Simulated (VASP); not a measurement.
# Cu (R-3m) in VASP: single point with PBE

Aim: the single point of Cu with PBE.

Program: VASP 6.6.1. These are calculated values, not measurements. Logs are shortened: lines on timing, memory, paths and dates and some standing lists are left out, and cuts for length are marked.

## (1) The cell of the first run

The typed cell holds 3 atoms: a = 2.569 Å, b = 2.569 Å, c = 6.277 Å, α = 90.00°, β = 90.00°, γ = 120.00°.

## (2) Single point, PBE

INCAR reads:

```
SYSTEM = Cu
ALGO     = Fast           ! electronic algorithm
EDIFF    = 1E-7           ! SCF threshold, eV
ENCUT    = 520            ! plane-wave cutoff, eV
GGA      = PE             ! functional
ISIF     = 2              ! what is computed and relaxed
ISMEAR   = 0              ! smearing method
LASPH    = .TRUE.         ! aspherical terms in the spheres
LCHARG   = .FALSE.        ! write CHGCAR
LREAL    = .FALSE.        ! projectors in reciprocal space
LWAVE    = .FALSE.        ! write WAVECAR
NBANDS   = 24             ! bands
NELM     = 80             ! most SCF steps
PREC     = Accurate       ! precision mode
SIGMA    = 0.1            ! smearing width, eV
```

KPOINTS reads:

```
k-points
0
G
  18 18 7
  0 0 0
```

POSCAR reads:

```
Cu
1.0
    2.5689694241      0.0000000000      0.0000000000
   -1.2844847121      2.2247927828      0.0000000000
    0.0000000000      0.0000000000      6.2768252497
Cu
3
Direct
    0.0000000000      0.0000000000      0.0000000000
    0.3333333333      0.6666666667      0.3333333333
    0.6666666667      0.3333333333      0.6666666667
```

Potentials or basis: VASP PAW PBE potentials, release 64 (Cu).

On the command line:

```console
cat potpaw_PBE.64/Cu/POTCAR > POTCAR
mpirun -np 1 vasp_std > vasp.out
```

OUTCAR:

```text
SYSTEM = Cu
   EDIFF = 1E-7
   ENCUT = 520
   GGA = PE
   ISIF = 2
   ISMEAR = 0
   LASPH = .TRUE.
   LREAL = .FALSE.
   NELM = 80
   PREC = Accurate

 ion  position               nearest neighbor table
   1  0.000  0.000  0.000-   2 2.56   3 2.56   3 2.56   2 2.56   3 2.56   2 2.56
   2  0.333  0.667  0.333-   1 2.56   1 2.56   1 2.56   3 2.56   3 2.56   3 2.56
   3  0.667  0.333  0.667-   1 2.56   1 2.56   1 2.56   2 2.56   2 2.56   2 2.56

  LATTYP: Found a hexagonal cell.
 ALAT       =     2.5689694241
 C/A-ratio  =     2.4433242338

  Lattice vectors:

 A1 = (   2.5689694241,   0.0000000000,   0.0000000000)
 A2 = (  -1.2844847121,   2.2247927828,   0.0000000000)
 A3 = (   0.0000000000,   0.0000000000,   6.2768252497)

Analysis of symmetry for initial positions (statically):
=====================================================================
 Subroutine PRICEL returns following result:

  LATTYP: Found a trigonal (rhomboedric) cell.
 ALAT       =     2.5646604049
 COS(alpha) =     0.4983184365

  Lattice vectors:

 A1 = (   1.2844847118,   0.7415975944,  -2.0922750837)
 A2 = (   0.0000000002,  -1.4831951886,  -2.0922750830)
 A3 = (  -1.2844847119,   0.7415975942,  -2.0922750830)

   3 primitive cells build up your supercell.

 Routine SETGRP: Setting up the symmetry group for a
 hexagonal supercell.

 Subroutine GETGRP returns: Found 12 space group operations
 (whereof 12 operations were pure point group operations)
 out of a pool of 24 trial point group operations.

The static configuration has the point symmetry D_3d.

Analysis of symmetry for dynamics (positions and initial velocities):
=====================================================================
 Subroutine PRICEL returns following result:

  LATTYP: Found a trigonal (rhomboedric) cell.
 ALAT       =     2.5646604049
 COS(alpha) =     0.4983184365

  Lattice vectors:

 A1 = (   1.2844847118,   0.7415975944,  -2.0922750837)
 A2 = (   0.0000000002,  -1.4831951886,  -2.0922750830)
 A3 = (  -1.2844847119,   0.7415975942,  -2.0922750830)

   3 primitive cells build up your supercell.

 Routine SETGRP: Setting up the symmetry group for a
 hexagonal supercell.

 Subroutine GETGRP returns: Found 12 space group operations
 (whereof 12 operations were pure point group operations)
 out of a pool of 24 trial point group operations.

The dynamic configuration has the point symmetry D_3d.

 Subroutine INISYM returns: Found 12 space group operations
 (whereof 12 operations are pure point group operations),
 and found     3 'primitive' translations

----------------------------------------------------------------------------------------

                                     Primitive cell

  volume of cell :      11.9582

  direct lattice vectors                    reciprocal lattice vectors
     1.284484712  0.741597594 -2.092275084     0.389261153  0.224740031 -0.159316208
     0.000000000 -1.483195189 -2.092275083     0.000000000 -0.449480063 -0.159316208
    -1.284484712  0.741597594 -2.092275083    -0.389261153  0.224740031 -0.159316208

  length of vectors
     2.564660405  2.564660405  2.564660404     0.476879420  0.476879420  0.476879420

  position of ions in fractional coordinates (direct lattice)
     0.000000000  0.000000000  0.000000000

  ion indices of the primitive-cell ions
   primitive index   ion index
                 1           1

----------------------------------------------------------------------------------------

 KPOINTS: k-points

Automatic generation of k-mesh.
 Grid dimensions read from file:
 generate k-points for:   18   18    7

 Generating k-lattice:

  Cartesian coordinates                     Fractional coordinates (reciprocal lattice)
     0.021625620  0.012485557  0.000000000     0.055555556  0.000000000  0.000000000
     0.000000000  0.024971115  0.000000000     0.000000000  0.055555556  0.000000000
     0.000000000  0.000000000  0.022759458     0.000000000  0.000000000  0.142857143

  Length of vectors
     0.024971115  0.024971115  0.022759458

  Shift w.r.t. Gamma in fractional coordinates (k-lattice)
     0.000000000  0.000000000  0.000000000

 Subroutine IBZKPT returns following result:
 ===========================================

 Found    229 irreducible k-points:

 Following reciprocal coordinates:
            Coordinates               Weight
  0.000000  0.000000  0.000000      1.000000
  0.055556 -0.000000  0.000000      6.000000
  0.111111 -0.000000  0.000000      6.000000
  0.166667  0.000000  0.000000      6.000000
  0.222222 -0.000000  0.000000      6.000000
  0.277778  0.000000  0.000000      6.000000
[... 16 lines left out ...]
  0.333333  0.111111  0.000000     12.000000
  0.388889  0.111111  0.000000     12.000000
 [... further k-points ...]
   k-points           NKPTS =    229   k-points in BZ     NKDIM =    229   number of bands    NBANDS=     24
   number of dos      NEDOS =    301   number of ions     NIONS =      3
   total plane-waves  NPLWV =  19200
   dimension x,y,z NGX =    20 NGY =   20 NGZ =   48
   dimension x,y,z NGXF=    40 NGYF=   40 NGZF=   96
   ions per type =               3
   NGX,Y,Z   is equivalent  to a cutoff of  12.94, 12.94, 12.71 a.u.
   NGXF,Y,Z  is equivalent  to a cutoff of  25.89, 25.89, 25.43 a.u.
 SYSTEM =  Cu
   PREC   = accura    normal or accurate (medium, high low for compatibility)
   ISTART =      0    job   : 0-new  1-cont  2-samecut
   ICHARG =      2    charge: 1-file 2-atom 10-const
   ISPIN  =      1    spin polarized calculation?
   LNONCOLLINEAR =      F non collinear calculations
   LSORBIT =      F    spin-orbit coupling
   LASPH  =      T    aspherical Exc in radial PAW
   ENCUT  =  520.0 eV  38.22 Ry    6.18 a.u.   4.78  4.78 11.67*2*pi/ulx,y,z
   NELM   =     80;   NELMIN=  2; NELMDL= -5     # of ELM steps
   EDIFF  = 0.1E-06   stopping-criterion for ELM
   LREAL  =      F    real-space projection
   EDIFFG = 0.1E-05   stopping-criterion for IOM
   NSW    =      0    number of steps for IOM
   IBRION =     -1    ionic relax: 0-MD 1-quasi-New 2-CG
   NFREE  =      0    steps in history (QN), initial steepest desc. (CG)
   ISIF   =      2    stress and relaxation
   ISYM   =      2    0-nonsym 1-usesym 2-fastsym
   POTIM  = 0.5000    time-step for ionic-motion
   TEBEG  =    0.0;   TEEND  =   0.0 temperature during run
   PSTRESS=    0.0 pullay stress
   NELECT =      33.0000    total number of electrons
   NUPDOWN=      -1.0000    fix difference up-down
   EMIN   =  10.00;   EMAX   =-10.00  energy-range for DOS
   EFERMI =   0.00;   METHOD = LEGACY
   ISMEAR =     0;   SIGMA  =   0.10  broadening in eV -4-tet -1-fermi 0-gaus
   EFERMI_NEDOS =   21; number of points for ismear=-14 and -15
   IALGO  =     68    algorithm
   IMIX   =      4    mixing-type and parameters
     AMIX     =   0.40;   BMIX     =  1.00
     AMIX_MAG =   1.60;   BMIX_MAG =  1.00
  volume/ion in A,a.u.               =      11.96        80.70
  Fermi-wavevector in a.u.,A,eV,Ry     =   1.592147  3.008722 34.489866  2.534934
  Thomas-Fermi vector in A             =   2.690578
   LORBIT       =      0    0 simple, 1 ext, 2 COOP (PROOUT), +10 PAW based schemes
   GGA     = PE    functional components
   LHFCALC =     F    Hartree Fock is set to
   AEXX    =    0.0000 exact exchange contribution
   IVDW    =     0    specifies the selected vdW correction
   LEPSILON=     F    determine dielectric tensor
   LRPA    =     F    only Hartree local field effects (RPA)
 non-spin polarized calculation
 RMM-DIIS sequential band-by-band and
 Gauss-broadening in eV      SIGMA  =   0.10
  energy-cutoff  :      520.00
  volume of cell :       35.87
 maximum number of plane-waves:       980
   NGX =  9   NGY =  9   NGZ = 23

 number of electron      33.0000012 magnetization

 Free energy of the ion-electron system (eV)
  ---------------------------------------------------
  ext. energy  EPLUGINS =         0.00000000
  ---------------------------------------------------
  free energy    TOTEN  =       -11.18726796 eV

  energy without entropy =      -11.18318157  energy(sigma->0) =      -11.18522477

 E-fermi :   7.4162     XC(G=0): -12.6534

 val. band max:        7.3985481159   @ k =   0.0556   0.0556   0.4286
 cond. band min:       7.4220200832   @ k =   0.4444   0.0556   0.0000
 fundamental gap:      0.0234719673
 Fermi energy:         7.4161819918

 k-point     1 :       0.0000    0.0000    0.0000
  band No.  band energies     occupation
      1      -1.8244      2.00000
      2       1.5287      2.00000
      3       1.5287      2.00000
      4       4.4418      2.00000
      5       4.4418      2.00000
      6       4.4528      2.00000
[... 16 lines left out ...]
     23      29.5413      0.00000
     24      29.5684      0.00000

 k-point     2 :       0.0556   -0.0000    0.0000
  band No.  band energies     occupation
      1      -1.7254      2.00000
      2       1.6068      2.00000
      3       1.6079      2.00000
      4       4.3571      2.00000
      5       4.3708      2.00000
      6       4.4188      2.00000
[... 16 lines left out ...]
     23      28.3586      0.00000
     24      29.4001      0.00000

 k-point     3 :       0.1111   -0.0000    0.0000
  band No.  band energies     occupation
      1      -1.4312      2.00000
      2       1.8284      2.00000
      3       1.8383      2.00000
      4       4.1324      2.00000
      5       4.2088      2.00000
      6       4.3542      2.00000
[... 16 lines left out ...]
     23      27.1252      0.00000
     24      27.4335      0.00000
[... 514 lines left out ...]
 k-point    23 :       0.3333    0.1111    0.0000
  band No.  band energies     occupation
      1       2.2725      2.00000
      2       2.8186      2.00000
      3       3.2133      2.00000
      4       3.2595      2.00000
      5       3.8604      2.00000
      6       4.0442      2.00000
[... 16 lines left out ...]
     23      19.8353      0.00000
     24      20.5065      0.00000

 k-point    24 :       0.3889    0.1111    0.0000
  band No.  band energies     occupation
      1       2.7552      2.00000
      2       2.7766      2.00000
      3       3.1391      2.00000
      4       3.1846      2.00000
      5       3.9015      2.00000
      6       4.0825      2.00000
[... 16 lines left out ...]
     23      20.5512      0.00000
     24      21.7666      0.00000

 [... further k-points ...]
[... 5 lines left out ...]
  --------------------------------------------------------------------------------------
  -------------------------------------------------------------------------------------
  Total        0.1162888      0.1162888      0.1163101     -0.0000000      0.0000000      0.0000000
  in kB        5.1934986      5.1934986      5.1944466     -0.0000000      0.0000000      0.0000000
  external PRESSURE =       5.1938146 kB  Pullay stress =       0.0000000 kB

 VOLUME and BASIS-vectors are now :
 -----------------------------------------------------------------------------
  energy-cutoff  :      520.00
  volume of cell :       35.87
      direct lattice vectors                 reciprocal lattice vectors
     2.568969424  0.000000000  0.000000000     0.389261153  0.224740031  0.000000000
    -1.284484712  2.224792783  0.000000000     0.000000000  0.449480063  0.000000000
     0.000000000  0.000000000  6.276825250     0.000000000  0.000000000  0.159316208

 POSITION                                       TOTAL-FORCE (eV/Angst)
 -----------------------------------------------------------------------------------
      0.00000      0.00000      0.00000         0.000000      0.000000     -0.000000
     -0.00000      1.48320      2.09228        -0.000000     -0.000000      0.000000
      1.28448      0.74160      4.18455         0.000000      0.000000     -0.000000
 -----------------------------------------------------------------------------------
    total drift:                               -0.000000      0.000000      0.000000

  FREE ENERGIE OF THE ION-ELECTRON SYSTEM (eV)
  ---------------------------------------------------
  free  energy   TOTEN  =       -11.1872679614 eV

  energy  without entropy=      -11.1831815717  energy(sigma->0) =      -11.18522477
```

Wall time 93 s (1 thread of Intel Xeon 6975P-C (Granite Rapids), shared host); peak memory 0.25 GiB.

What came out:

| Item | Value |
| --- | --- |
| Free energy | -11.1873 eV |
| Pressure | 0.5 GPa |
| Band gap on the k mesh | zero (an odd number of electrons rules out a gap without spin polarisation) |

The gap in the log of VASP goes by the Fermi energy; the results here count the filled bands.